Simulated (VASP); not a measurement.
Wanted: the native input for a VASP 6.6.1 run.

```
Task                               : single point
Functional                         : HSE06
Potentials or basis                : VASP PAW PBE potentials, release 64 (As)
Cutoff                             : 520 eV
k mesh                             : 6 × 6 × 1
Occupations                        : gaussian, width 0.01 eV
Spin                               : no spin polarisation
Dipole correction                  : yes
Grid for exact exchange (PRECFOCK) : Normal
Further INCAR settings             : ALGO = Normal; EDIFF = 1e-07; NBANDS = 12
Share of exact exchange            : 0.25
Screening parameter                : 0.2079 1/Å
```

The system is As, a slab with vacuum.

```xyz
2
Lattice="3.6107 0.0000 0.0000 -1.8053 3.1269 0.0000 0.0000 0.0000 26.4156" Properties=species:S:1:pos:R:3 pbc="T T T"
As    0.0000    2.0846    8.4738
As    1.8053    1.0423    9.8340
```

This cell differs from its parent crystal: strain +1.0%.

These files were run (other wordings do the same):

POSCAR

```
As
1.0
    3.6106503776      0.0000000000      0.0000000000
   -1.8053251888      3.1269149512      0.0000000000
    0.0000000000      0.0000000000     26.4156438000
As
2
Direct
    0.3333333333      0.6666666667      0.3207888086
    0.6666666667      0.3333333333      0.3722786040
```

INCAR.step1

```
SYSTEM = As
  ALGO = Normal
  DIPOL = 0.5 0.5 0.347
  EDIFF = 1E-5
  ENCUT = 520
  GGA = PE
  IDIPOL = 3
  ISIF = 2
  ISMEAR = 0
  LASPH = .True.
  LCHARG = .False.
  LDIPOL = .True.
  LREAL = .False.
  LWAVE = .True.
  NBANDS = 12
  NELM = 100
  PREC = Accurate
  SIGMA = 0.01
```

INCAR.step2

```
SYSTEM = As
  ALGO = Normal
  DIPOL = 0.5 0.5 0.347
  EDIFF = 1E-7
  ENCUT = 520
  GGA = PE
  HFSCREEN = 0.2079
  IDIPOL = 3
  ISIF = 2
  ISMEAR = 0
  ISTART = 1
  LASPH = .True.
  LCHARG = .False.
  LDIPOL = .True.
  LHFCALC = .True.
  LREAL = .False.
  LWAVE = .False.
  NBANDS = 12
  NELM = 100
  PREC = Accurate
  PRECFOCK = Normal
  SIGMA = 0.01
```

KPOINTS

```
k-points
0
Gamma
  6 6 1
  0 0 0
```

Potentials or basis: VASP PAW PBE potentials, release 64 (As).

Run with:

```bash
$ cat potpaw_PBE.64/As/POTCAR > POTCAR
$ cp INCAR.step1 INCAR
$ mpirun -np 1 vasp_std > vasp.out
$ cp INCAR.step2 INCAR
$ mpirun -np 1 vasp_std > vasp.out
```

Results of the run:

The largest force is 0.088 eV/Å and the band gap on the k mesh is 2.40 eV (least direct gap 2.74 eV).

Caveat: the cell differs from its parent crystal (strain +1.0%); the PAW data sets were made with another functional, which shifts forces and pressure a little.

Run time: 15 min on 1 thread of Intel(R) Xeon(R) 6975P-C (Granite Rapids) (shared host), peak memory 0.52 GiB.
